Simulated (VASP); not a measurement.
# Bi4O (R-3m) in VASP: a series of runs, part 2 of 2

VASP 6.6.1. Earlier steps stand in the parts before.

## (3) Relaxation of cell and atoms, PBE

This run uses another cell than the first one, of 26.20 Å³/atom.

Input file INCAR:

```
SYSTEM = Bi4O
  PREC = Accurate
  ENCUT = 600
  EDIFF = 1E-6
  ISMEAR = 0
  SIGMA = 0.1
  LREAL = .FALSE.
  LASPH = .TRUE.
  NELM = 80
  ALGO = Fast
  ISIF = 3
  LWAVE = .FALSE.
  LCHARG = .FALSE.
  GGA = PE
  IBRION = 2
  NSW = 100
  EDIFFG = -0.01
```

Input file KPOINTS:

```
regular mesh
0
G
  6 6 6
  0 0 0
```

Input file POSCAR:

```
Bi4O
1.0
    3.5440050068      2.0461322447      3.0108774878
   -3.5440050068      2.0461322447      3.0108774878
    0.0000000000     -4.0922644894      3.0108774878
Bi O
4 1
Direct
    0.5000000000      0.5000000000      0.0000000000
    0.0000000000      0.5000000000      0.5000000000
    0.5000000000      0.0000000000      0.5000000000
    0.0000000000      0.0000000000      0.0000000000
    0.5000000000      0.5000000000      0.5000000000
```

Potentials or basis: VASP PAW PBE potentials, release 64 (Bi_d, O).

Run with:

```sh
$ cat potpaw_PBE.64/Bi_d/POTCAR potpaw_PBE.64/O/POTCAR > POTCAR
$ mpirun -np 1 vasp_std > vasp.out
```

OUTCAR:

```text
SYSTEM = Bi4O
   PREC = Accurate
   ENCUT = 600
   EDIFF = 1E-6
   ISMEAR = 0
   LREAL = .FALSE.
   LASPH = .TRUE.
   NELM = 80
   ISIF = 3
   GGA = PE
   IBRION = 2
   NSW = 100
   EDIFFG = -0.01

 ion  position               nearest neighbor table
   1  0.500  0.500  0.000-   5 2.54   5 2.54   4 3.54   4 3.54   3 3.54   3 3.54   2 3.54   2 3.54
                             3 3.64   2 3.64   3 3.64   2 3.64   4 3.64   4 3.64
   2  0.000  0.500  0.500-   5 2.54   5 2.54   3 3.54   3 3.54   4 3.54   1 3.54   4 3.54   1 3.54
                             4 3.64   1 3.64   4 3.64   1 3.64   3 3.64   3 3.64
   3  0.500  0.000  0.500-   5 2.54   5 2.54   2 3.54   2 3.54   1 3.54   4 3.54   1 3.54   4 3.54
                             1 3.64   1 3.64   4 3.64   4 3.64   2 3.64   2 3.64
   4  0.000  0.000  0.000-   1 3.54   1 3.54   2 3.54   2 3.54   3 3.54   3 3.54   2 3.64   2 3.64
                             3 3.64   3 3.64   1 3.64   1 3.64
   5  0.500  0.500  0.500-   2 2.54   3 2.54   3 2.54   2 2.54   1 2.54   1 2.54

  LATTYP: Found a trigonal (rhomboedric) cell.
 ALAT       =     5.0805523221
 COS(alpha) =     0.0268118938

  Lattice vectors:

 A1 = (   3.5440050068,   2.0461322447,   3.0108774878)
 A2 = (  -3.5440050068,   2.0461322447,   3.0108774878)
 A3 = (   0.0000000000,  -4.0922644894,   3.0108774878)

Analysis of symmetry for initial positions (statically):
=====================================================================
 Subroutine PRICEL returns:
 Original cell was already a primitive cell.

 Routine SETGRP: Setting up the symmetry group for a
 trigonal (rhombohedral) supercell.

 Subroutine GETGRP returns: Found 12 space group operations
 (whereof 12 operations were pure point group operations)
 out of a pool of 12 trial point group operations.

The static configuration has the point symmetry D_3d.

Analysis of symmetry for dynamics (positions and initial velocities):
=====================================================================
 Subroutine PRICEL returns:
 Original cell was already a primitive cell.

 Routine SETGRP: Setting up the symmetry group for a
 trigonal (rhombohedral) supercell.

 Subroutine GETGRP returns: Found 12 space group operations
 (whereof 12 operations were pure point group operations)
 out of a pool of 12 trial point group operations.

The dynamic configuration has the point symmetry D_3d.

 Subroutine INISYM returns: Found 12 space group operations
 (whereof 12 operations are pure point group operations),
 and found     1 'primitive' translations

----------------------------------------------------------------------------------------

                                     Primitive cell

  volume of cell :     131.0003

  direct lattice vectors                    reciprocal lattice vectors
     3.544005007  2.046132245  3.010877488     0.141083322  0.081454494  0.110709697
    -3.544005007  2.046132245  3.010877488    -0.141083322  0.081454494  0.110709697
     0.000000000 -4.092264489  3.010877488     0.000000000 -0.162908988  0.110709697

  length of vectors
     5.080552322  5.080552322  5.080552322     0.196966940  0.196966940  0.196966940

[... 44 lines left out ...]
  0.166667 -0.000000 -0.000000      6.000000
  0.333333  0.000000  0.000000      6.000000
  0.500000 -0.000000 -0.000000      3.000000
  0.166667  0.166667 -0.000000      6.000000
  0.333333  0.166667 -0.000000     12.000000
[... 16 lines left out ...]
  0.500000  0.500000  0.166667      6.000000
 -0.333333  0.500000  0.166667     12.000000
 [... further k-points ...]
   k-points           NKPTS =     32   k-points in BZ     NKDIM =     32   number of bands    NBANDS=     39
   number of dos      NEDOS =    301   number of ions     NIONS =      5
   total plane-waves  NPLWV =  74088
   dimension x,y,z NGX =    42 NGY =   42 NGZ =   42
   dimension x,y,z NGXF=    84 NGYF=   84 NGZF=   84
   ions per type =               4   1
   NGX,Y,Z   is equivalent  to a cutoff of  13.74, 13.74, 13.74 a.u.
   NGXF,Y,Z  is equivalent  to a cutoff of  27.49, 27.49, 27.49 a.u.
 SYSTEM =  Bi4O
   PREC   = accura    normal or accurate (medium, high low for compatibility)
   ISTART =      0    job   : 0-new  1-cont  2-samecut
   ICHARG =      2    charge: 1-file 2-atom 10-const
   ISPIN  =      1    spin polarized calculation?
   LNONCOLLINEAR =      F non collinear calculations
   LSORBIT =      F    spin-orbit coupling
   LASPH  =      T    aspherical Exc in radial PAW
   ENCUT  =  600.0 eV  44.10 Ry    6.64 a.u.  10.15 10.15 10.15*2*pi/ulx,y,z
   NELM   =     80;   NELMIN=  2; NELMDL= -5     # of ELM steps
   EDIFF  = 0.1E-05   stopping-criterion for ELM
   LREAL  =      F    real-space projection
   EDIFFG = -.1E-01   stopping-criterion for IOM
   NSW    =    100    number of steps for IOM
   IBRION =      2    ionic relax: 0-MD 1-quasi-New 2-CG
   NFREE  =      1    steps in history (QN), initial steepest desc. (CG)
   ISIF   =      3    stress and relaxation
   ISYM   =      2    0-nonsym 1-usesym 2-fastsym
   POTIM  = 0.5000    time-step for ionic-motion
   TEBEG  =    0.0;   TEEND  =   0.0 temperature during run
   PSTRESS=    0.0 pullay stress
   NELECT =      66.0000    total number of electrons
   NUPDOWN=      -1.0000    fix difference up-down
   EMIN   =  10.00;   EMAX   =-10.00  energy-range for DOS
   EFERMI =   0.00;   METHOD = LEGACY
   ISMEAR =     0;   SIGMA  =   0.10  broadening in eV -4-tet -1-fermi 0-gaus
   EFERMI_NEDOS =   21; number of points for ismear=-14 and -15
   IALGO  =     68    algorithm
   IMIX   =      4    mixing-type and parameters
     AMIX     =   0.40;   BMIX     =  1.00
     AMIX_MAG =   1.60;   BMIX_MAG =  1.00
  volume/ion in A,a.u.               =      26.20       176.81
  Fermi-wavevector in a.u.,A,eV,Ry     =   1.302663  2.461676 23.088141  1.696930
  Thomas-Fermi vector in A             =   2.433716
   LORBIT       =      0    0 simple, 1 ext, 2 COOP (PROOUT), +10 PAW based schemes
   GGA     = PE    functional components
   LHFCALC =     F    Hartree Fock is set to
   AEXX    =    0.0000 exact exchange contribution
   IVDW    =     0    specifies the selected vdW correction
   LEPSILON=     F    determine dielectric tensor
   LRPA    =     F    only Hartree local field effects (RPA)
 conjugate gradient relaxation of ions
 non-spin polarized calculation
 RMM-DIIS sequential band-by-band and
 Gauss-broadening in eV      SIGMA  =   0.10
  energy-cutoff  :      600.00
  volume of cell :      131.00
 maximum number of plane-waves:      4404
 NGX is ok and might be reduce to    42

--------------------------------------- Ionic step        1  -------------------------------------------

 number of electron      65.9999989 magnetization

 Free energy of the ion-electron system (eV)
  ---------------------------------------------------
  ext. energy  EPLUGINS =         0.00000000
  ---------------------------------------------------
  free energy    TOTEN  =       -21.00289238 eV

  energy without entropy =      -20.98207610  energy(sigma->0) =      -20.99248424

------------------------ aborting loop because EDIFF is reached ----------------------------------------

  FORCE on cell =-STRESS in cart. coord.  units (eV):
  Direction    XX          YY          ZZ          XY          YZ          ZX
  --------------------------------------------------------------------------------------
  -------------------------------------------------------------------------------------
  Total        0.1931405      0.1931405      0.1380358      0.0000000      0.0000000      0.0000000
  in kB        2.3621717      2.3621717      1.6882237      0.0000000      0.0000000      0.0000000
  external PRESSURE =       2.1375224 kB  Pullay stress =       0.0000000 kB
[... 65 lines left out ...]
--------------------------------------- Ionic step        3  -------------------------------------------

 number of electron      65.9999985 magnetization

 Free energy of the ion-electron system (eV)
  ---------------------------------------------------
  ext. energy  EPLUGINS =         0.00000000
  ---------------------------------------------------
  free energy    TOTEN  =       -21.00318516 eV

  energy without entropy =      -20.98222651  energy(sigma->0) =      -20.99270583

 E-fermi :   7.8198     XC(G=0): -10.3758

 val. band max:        7.8157126501   @ k =   0.5000   0.3333   0.0000
 cond. band min:       7.8304850623   @ k =  -0.3333   0.1667   0.0000
 fundamental gap:      0.0147724122
 Fermi energy:         7.8197965462

 k-point     1 :       0.0000    0.0000    0.0000
  band No.  band energies     occupation
      1     -15.5660      2.00000
      2     -15.4335      2.00000
      3     -15.4335      2.00000
      4     -15.4278      2.00000
      5     -15.3651      2.00000
      6     -15.3651      2.00000
[... 997 lines left out ...]
     38      10.5887      0.00000
     39      10.8464      0.00000

 [... further k-points ...]
[... 5 lines left out ...]
  --------------------------------------------------------------------------------------
  -------------------------------------------------------------------------------------
  Total        0.0132961      0.0132961     -0.0233782      0.0000000      0.0000000      0.0000000
  in kB        0.1620783      0.1620783     -0.2849775      0.0000000      0.0000000      0.0000000
  external PRESSURE =       0.0130597 kB  Pullay stress =       0.0000000 kB
[... 20 lines left out ...]
  FREE ENERGIE OF THE ION-ELECTRON SYSTEM (eV)
  ---------------------------------------------------
  free  energy   TOTEN  =       -21.0031851562 eV

  energy  without entropy=      -20.9822265079  energy(sigma->0) =      -20.99270583

 reached required accuracy - stopping structural energy minimisation
```

Wall time 5.5 min (1 thread of Oxide Virtual Turin-like, shared host); peak memory 0.33 GiB.

What came out:

- Free energy: -21.0032 eV
- Relaxed volume: 26.29 Å³/atom
- Relaxed cell: a = 5.086 Å, b = 5.086 Å, c = 5.086 Å, α = 88.48°, β = 88.48°, γ = 88.48°
- Space group after relaxing (to 0.1 Å): R-3m (No. 166)
- Energy gained by relaxing: 0.1 meV/atom
- Ionic steps: 3
- Pressure after relaxing: 0.0 GPa
- Band gap on the k mesh: zero (bands 33 and 34 overlap by 3.68 eV)

The path:
| step | energy change (eV) | largest force (eV/Å) | pressure (GPa) | volume (Å³) |
| --- | --- | --- | --- | --- |
| 1 | 0.0000 | 0.0000 | 0.21 | 131.00 |
| 2 | -0.0002 | 0.0000 | -0.12 | 131.66 |
| 3 | -0.0003 | 0.0000 | 0.00 | 131.43 |

Final structure:
```cif
data_structure
_symmetry_space_group_name_H-M 'P 1'
_symmetry_Int_Tables_number 1
_cell_length_a 5.0861
_cell_length_b 5.0861
_cell_length_c 5.0861
_cell_angle_alpha 88.477
_cell_angle_beta 88.477
_cell_angle_gamma 88.477
_cell_volume 131.43
loop_
_atom_site_label
_atom_site_type_symbol
_atom_site_fract_x
_atom_site_fract_y
_atom_site_fract_z
_atom_site_occupancy
Bi1 Bi 0.50000 0.50000 0.00000 1
Bi2 Bi 0.00000 0.50000 0.50000 1
Bi3 Bi 0.50000 0.00000 0.50000 1
Bi4 Bi 0.00000 0.00000 0.00000 1
O1 O 0.50000 0.50000 0.50000 1
```

Caveat: spin-orbit coupling is left out, which moves the levels of the heavy elements.
